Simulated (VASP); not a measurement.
# Si (P6_3/mmc) in VASP: single point with LDA

Aim: the single point of Si with LDA.

All numbers are computed with VASP 6.6.1; they aren't measurements. Logs are shortened: lines on timing, memory, paths and dates and some standing lists are left out, and cuts for length are marked.

## 1. The cell of the first run

It takes space group P6_3/mmc (No. 194, hexagonal). The conventional cell has a = 2.651 Å, b = 2.651 Å, c = 4.542 Å, α = 90.00°, β = 90.00°, γ = 120.00°. Within 3.5 Å of Si (site symmetry -6m2) lie 12 Si at 2.65 to 2.74 Å.

This isn't the form of Si at room conditions, which is diamond.

## 2. Single point, LDA

The input, INCAR:

```
SYSTEM = Si
  PREC = Accurate
  ENCUT = 520
  EDIFF = 1E-6
  ISMEAR = 0
  SIGMA = 0.15
  LREAL = .FALSE.
  LASPH = .TRUE.
  NELM = 80
  ALGO = Normal
  ISIF = 2
  LWAVE = .FALSE.
  LCHARG = .FALSE.
  NBANDS = 26
```

The input, KPOINTS:

```
Automatic mesh
0
G
  14 14 14
  0 0 0
```

The input, POSCAR:

```
Si
1.0
    1.3255333431     -2.2958910974      4.5417424135
    1.3255333431     -2.2958910974     -4.5417424135
    2.6510666862      4.5917821948      0.0000000000
Si
8
Direct
    0.4583333333      0.2083333333      0.1666666667
    0.9583333333      0.7083333333      0.1666666667
    0.4583333333      0.2083333333      0.6666666667
    0.9583333333      0.7083333333      0.6666666667
    0.0416666667      0.2916666667      0.3333333333
    0.5416666667      0.7916666667      0.3333333333
    0.0416666667      0.2916666667      0.8333333333
    0.5416666667      0.7916666667      0.8333333333
```

Potentials or basis: VASP PAW LDA potentials, release 64 (Si).

Run with:

```
cat potpaw_LDA.64/Si/POTCAR > POTCAR
mpirun -np 1 vasp_std > vasp.out
```

OUTCAR:

```text
SYSTEM = Si
   PREC = Accurate
   ENCUT = 520
   EDIFF = 1E-6
   ISMEAR = 0
   LREAL = .FALSE.
   LASPH = .TRUE.
   NELM = 80
   ISIF = 2

 ion  position               nearest neighbor table
   1  0.458  0.208  0.167-   4 2.65   4 2.65   2 2.65   3 2.65   2 2.65   3 2.65   6 2.74   5 2.74
                             8 2.74   6 2.74   5 2.74   7 2.74
   2  0.958  0.708  0.167-   3 2.65   3 2.65   4 2.65   4 2.65   1 2.65   1 2.65   6 2.74   5 2.74
                             8 2.74   5 2.74   6 2.74   7 2.74
   3  0.458  0.208  0.667-   2 2.65   2 2.65   4 2.65   1 2.65   4 2.65   1 2.65   8 2.74   7 2.74
                             7 2.74   5 2.74   6 2.74   8 2.74
   4  0.958  0.708  0.667-   1 2.65   1 2.65   3 2.65   2 2.65   3 2.65   2 2.65   8 2.74   7 2.74
                             8 2.74   5 2.74   6 2.74   7 2.74
   5  0.042  0.292  0.333-   8 2.65   8 2.65   6 2.65   7 2.65   6 2.65   7 2.65   1 2.74   2 2.74
                             2 2.74   1 2.74   3 2.74   4 2.74
   6  0.542  0.792  0.333-   7 2.65   7 2.65   8 2.65   8 2.65   5 2.65   5 2.65   1 2.74   2 2.74
                             1 2.74   2 2.74   3 2.74   4 2.74
   7  0.042  0.292  0.833-   6 2.65   6 2.65   8 2.65   5 2.65   8 2.65   5 2.65   3 2.74   4 2.74
                             4 2.74   3 2.74   1 2.74   2 2.74
   8  0.542  0.792  0.833-   5 2.65   5 2.65   7 2.65   6 2.65   7 2.65   6 2.65   3 2.74   4 2.74
                             3 2.74   4 2.74   1 2.74   2 2.74

  LATTYP: Found a face centered orthorhombic cell.
 ALAT       =     5.3021333724
 B/A-ratio  =     1.7131754690
 C/A-ratio  =     1.7320508076

  Lattice vectors:

 A1 = (   3.9766000293,   2.2958910974,  -4.5417424135)
 A2 = (   5.3021333724,   0.0000000000,   0.0000000000)
 A3 = (   1.3255333431,  -2.2958910974,  -4.5417424135)

Analysis of symmetry for initial positions (statically):
=====================================================================
 Subroutine PRICEL returns following result:

  LATTYP: Found a hexagonal cell.
 ALAT       =     2.6510666862
 C/A-ratio  =     1.7131754690

  Lattice vectors:

 A1 = (  -1.3255333431,  -2.2958910974,   0.0000000000)
 A2 = (  -1.3255333431,   2.2958910974,   0.0000000000)
 A3 = (  -0.0000000000,   0.0000000000,  -4.5417424135)

   4 primitive cells build up your supercell.

 Routine SETGRP: Setting up the symmetry group for a
 face centered orthorhombic supercell.

 Subroutine GETGRP returns: Found  8 space group operations
 (whereof  4 operations were pure point group operations)
 out of a pool of  8 trial point group operations.

The static configuration has the point symmetry C_2h.
 The point group associated with its full space group is D_2h.

Analysis of symmetry for dynamics (positions and initial velocities):
=====================================================================
 Subroutine PRICEL returns following result:

  LATTYP: Found a hexagonal cell.
 ALAT       =     2.6510666862
 C/A-ratio  =     1.7131754690

  Lattice vectors:

 A1 = (  -1.3255333431,  -2.2958910974,   0.0000000000)
 A2 = (  -1.3255333431,   2.2958910974,   0.0000000000)
 A3 = (  -0.0000000000,   0.0000000000,  -4.5417424135)

   4 primitive cells build up your supercell.

 Routine SETGRP: Setting up the symmetry group for a
 face centered orthorhombic supercell.

 Subroutine GETGRP returns: Found  8 space group operations
 (whereof  4 operations were pure point group operations)
 out of a pool of  8 trial point group operations.

The dynamic configuration has the point symmetry C_2h.
 The point group associated with its full space group is D_2h.

 Subroutine INISYM returns: Found  8 space group operations
 (whereof  4 operations are pure point group operations),
 and found     4 'primitive' translations

----------------------------------------------------------------------------------------

                                     Primitive cell

  volume of cell :      27.6436

  direct lattice vectors                    reciprocal lattice vectors
    -1.325533343 -2.295891097  0.000000000    -0.377206656 -0.217780364  0.000000000
    -1.325533343  2.295891097  0.000000000    -0.377206656  0.217780364  0.000000000
    -0.000000000  0.000000000 -4.541742413     0.000000000  0.000000000 -0.220179814

  length of vectors
     2.651066686  2.651066686  4.541742413     0.435560729  0.435560729  0.220179814

  position of ions in fractional coordinates (direct lattice)
     0.666666667  0.333333333  0.750000000
     0.333333333  0.666666667  0.250000000

  ion indices of the primitive-cell ions
   primitive index   ion index
                 1           1
                 2           5

----------------------------------------------------------------------------------------

 KPOINTS: Automatic mesh

Automatic generation of k-mesh.
 Grid dimensions read from file:
 generate k-points for:   14   14   14

 Generating k-lattice:

  Cartesian coordinates                     Fractional coordinates (reciprocal lattice)
     0.013471666 -0.007777870  0.007863565     0.071428571  0.000000000  0.000000000
     0.013471666 -0.007777870 -0.007863565     0.000000000  0.071428571  0.000000000
     0.013471666  0.007777870  0.000000000     0.000000000  0.000000000  0.071428571

  Length of vectors
     0.017430339  0.017430339  0.015555740

  Shift w.r.t. Gamma in fractional coordinates (k-lattice)
     0.000000000  0.000000000  0.000000000

 Subroutine IBZKPT returns following result:
 ===========================================

 Found    428 irreducible k-points:

 Following reciprocal coordinates:
            Coordinates               Weight
  0.000000  0.000000  0.000000      1.000000
  0.071429  0.000000  0.000000      8.000000
  0.142857 -0.000000  0.000000      8.000000
  0.214286  0.000000  0.000000      8.000000
  0.285714  0.000000  0.000000      8.000000
  0.357143 -0.000000  0.000000      8.000000
[... 16 lines left out ...]
  0.214286  0.142857  0.000000      8.000000
  0.285714  0.142857  0.000000      8.000000
 [... further k-points ...]
   k-points           NKPTS =    428   k-points in BZ     NKDIM =    428   number of bands    NBANDS=     26
   number of dos      NEDOS =    301   number of ions     NIONS =      8
   total plane-waves  NPLWV =  64000
   dimension x,y,z NGX =    40 NGY =   40 NGZ =   40
   dimension x,y,z NGXF=    80 NGYF=   80 NGZF=   80
   ions per type =               8
   NGX,Y,Z   is equivalent  to a cutoff of  12.65, 12.65, 12.54 a.u.
   NGXF,Y,Z  is equivalent  to a cutoff of  25.29, 25.29, 25.08 a.u.
 SYSTEM =  Si
   PREC   = accura    normal or accurate (medium, high low for compatibility)
   ISTART =      0    job   : 0-new  1-cont  2-samecut
   ICHARG =      2    charge: 1-file 2-atom 10-const
   ISPIN  =      1    spin polarized calculation?
   LNONCOLLINEAR =      F non collinear calculations
   LSORBIT =      F    spin-orbit coupling
   LASPH  =      T    aspherical Exc in radial PAW
   ENCUT  =  520.0 eV  38.22 Ry    6.18 a.u.   9.78  9.78  9.86*2*pi/ulx,y,z
   NELM   =     80;   NELMIN=  2; NELMDL= -5     # of ELM steps
   EDIFF  = 0.1E-05   stopping-criterion for ELM
   LREAL  =      F    real-space projection
   EDIFFG = 0.1E-04   stopping-criterion for IOM
   NSW    =      0    number of steps for IOM
   IBRION =     -1    ionic relax: 0-MD 1-quasi-New 2-CG
   NFREE  =      0    steps in history (QN), initial steepest desc. (CG)
   ISIF   =      2    stress and relaxation
   ISYM   =      2    0-nonsym 1-usesym 2-fastsym
   POTIM  = 0.5000    time-step for ionic-motion
   TEBEG  =    0.0;   TEEND  =   0.0 temperature during run
   PSTRESS=    0.0 pullay stress
   NELECT =      32.0000    total number of electrons
   NUPDOWN=      -1.0000    fix difference up-down
   EMIN   =  10.00;   EMAX   =-10.00  energy-range for DOS
   EFERMI =   0.00;   METHOD = LEGACY
   ISMEAR =     0;   SIGMA  =   0.15  broadening in eV -4-tet -1-fermi 0-gaus
   EFERMI_NEDOS =   21; number of points for ismear=-14 and -15
   IALGO  =     38    algorithm
   IMIX   =      4    mixing-type and parameters
     AMIX     =   0.40;   BMIX     =  1.00
     AMIX_MAG =   1.60;   BMIX_MAG =  1.00
  volume/ion in A,a.u.               =      13.82        93.27
  Fermi-wavevector in a.u.,A,eV,Ry     =   1.082863  2.046314 15.954074  1.172591
  Thomas-Fermi vector in A             =   2.218915
   LORBIT       =      0    0 simple, 1 ext, 2 COOP (PROOUT), +10 PAW based schemes
   GGA     = CA    functional components
   LHFCALC =     F    Hartree Fock is set to
   AEXX    =    0.0000 exact exchange contribution
   IVDW    =     0    specifies the selected vdW correction
   LEPSILON=     F    determine dielectric tensor
   LRPA    =     F    only Hartree local field effects (RPA)
 non-spin polarized calculation
 Gauss-broadening in eV      SIGMA  =   0.15
  energy-cutoff  :      520.00
  volume of cell :      110.57
 maximum number of plane-waves:      2998
   NGX = 19   NGY = 19   NGZ = 19

 number of electron      32.0000001 magnetization

 Free energy of the ion-electron system (eV)
  ---------------------------------------------------
  ext. energy  EPLUGINS =         0.00000000
  ---------------------------------------------------
  free energy    TOTEN  =       -44.34066573 eV

  energy without entropy =      -44.30401981  energy(sigma->0) =      -44.32234277

 E-fermi :  10.7585     XC(G=0): -11.4489

 val. band max:       10.7541693258   @ k =   0.3571   0.2143   0.0714
 cond. band min:      10.7633762293   @ k =  -0.0714   0.3571   0.0714
 fundamental gap:      0.0092069035
 Fermi energy:        10.7585026998

 k-point     1 :       0.0000    0.0000    0.0000
  band No.  band energies     occupation
      1      -4.0799      2.00000
      2       2.3366      2.00000
      3       2.4218      2.00000
      4       2.9595      2.00000
      5       3.3488      2.00000
      6       4.0979      2.00000
[... 18 lines left out ...]
     25      16.4363      0.00000
     26      16.4379      0.00000
[... 644 lines left out ...]
      4       1.0755      2.00000
      5       2.2923      2.00000
      6       3.0115      2.00000
[... 18 lines left out ...]
     25      14.6941      0.00000
     26      16.6169      0.00000

 [... further k-points ...]

------------------------ aborting loop because EDIFF is reached ----------------------------------------

  FORCE on cell =-STRESS in cart. coord.  units (eV):
  Direction    XX          YY          ZZ          XY          YZ          ZX
  --------------------------------------------------------------------------------------
  -------------------------------------------------------------------------------------
  Total       -0.0063824     -0.0208629     -0.0151418      0.0125405      0.0000000      0.0000000
  in kB       -0.0924783     -0.3022949     -0.2193985      0.1817065      0.0000000      0.0000000
  external PRESSURE =      -0.2047239 kB  Pullay stress =       0.0000000 kB

 VOLUME and BASIS-vectors are now :
 -----------------------------------------------------------------------------
  energy-cutoff  :      520.00
  volume of cell :      110.57
      direct lattice vectors                 reciprocal lattice vectors
     1.325533343 -2.295891097  4.541742413     0.188603328 -0.108890182  0.110089907
     1.325533343 -2.295891097 -4.541742413     0.188603328 -0.108890182 -0.110089907
     2.651066686  4.591782195  0.000000000     0.188603328  0.108890182  0.000000000

 POSITION                                       TOTAL-FORCE (eV/Angst)
 -----------------------------------------------------------------------------------
      1.32553     -0.76530      1.13544        -0.000254     -0.000147      0.000000
      2.65107     -3.06119      1.13544        -0.000254     -0.000147      0.000000
      2.65107      1.53059      1.13544        -0.000254     -0.000147      0.000000
      3.97660     -0.76530      1.13544        -0.000254     -0.000147      0.000000
      1.32553      0.76530     -1.13544         0.000254      0.000147      0.000000
      2.65107     -1.53059     -1.13544         0.000254      0.000147      0.000000
      2.65107      3.06119     -1.13544         0.000254      0.000147      0.000000
      3.97660      0.76530     -1.13544         0.000254      0.000147      0.000000
 -----------------------------------------------------------------------------------
    total drift:                                0.000000      0.000000     -0.000000

  FREE ENERGIE OF THE ION-ELECTRON SYSTEM (eV)
  ---------------------------------------------------
  free  energy   TOTEN  =       -44.3406657281 eV

  energy  without entropy=      -44.3040198118  energy(sigma->0) =      -44.32234277
```

It took 7.8 min on 1 thread of AMD EPYC 9R45 (Zen 5), shared host; peak memory 0.76 GiB.

What came out:

```yaml
Free_energy: -44.3407 eV
Pressure: 0.0 GPa
Band_gap_on_the_k_mesh: zero (bands 16 and 17 overlap by 2.76 eV)
```
